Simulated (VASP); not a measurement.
Here is a VASP 6.6.1 calculation.

File INCAR:

```
  ALGO = Normal
  EDIFF = 1E-8
  ENCUT = 600
  GGA = CA
  GGA_COMPAT = F
  IBRION = 8
  ISIF = 2
  ISMEAR = 0
  LASPH = T
  LCHARG = F
  LEPSILON = T
  LREAL = F
  LWAVE = F
  NELM = 120
  NSW = 1
  PREC = Accurate
  SIGMA = 0.01
```

File KPOINTS:

```
k-points
0
Gamma
  12 12 12
```

Contents of POSCAR:

```
BN
1.0
    0.0000000000      1.7902747013      1.7902747013
    1.7902747013      0.0000000000      1.7902747013
    1.7902747013      1.7902747013      0.0000000000
B N
1 1
Direct
    0.0000000000      0.0000000000      0.0000000000
    0.7500000000      0.7500000000      0.7500000000
```

Potentials or basis: VASP PAW LDA potentials, release 64 (B, N).

Run with:

```sh
$ cat potpaw_LDA.64/B/POTCAR potpaw_LDA.64/N/POTCAR > POTCAR
$ mpirun -np 1 vasp_std > vasp.out
```

Problem. What does it give for the electronic dielectric tensor (diagonal)?

Solution. 4.56.

Problem. Predict the Born charges (mean of the diagonal).

Solution. B +1.87; N -1.87 e.

Problem. Predict the highest phonon frequency at Γ, LO-TO splitting left out.

Solution. 1070 cm⁻¹.

Born effective charge tensors (e):
atom 1, B
```
1.87 0.00 0.00
0.00 1.87 0.00
0.00 0.00 1.87
```
atom 2, N
```
-1.87  0.00  0.00
 0.00 -1.87  0.00
 0.00  0.00 -1.87
```

Cost: the LDA phonon run behind this needed 2.9 min on one MPI rank of Intel Xeon (Emerald Rapids). The host was shared, so the time is rough.
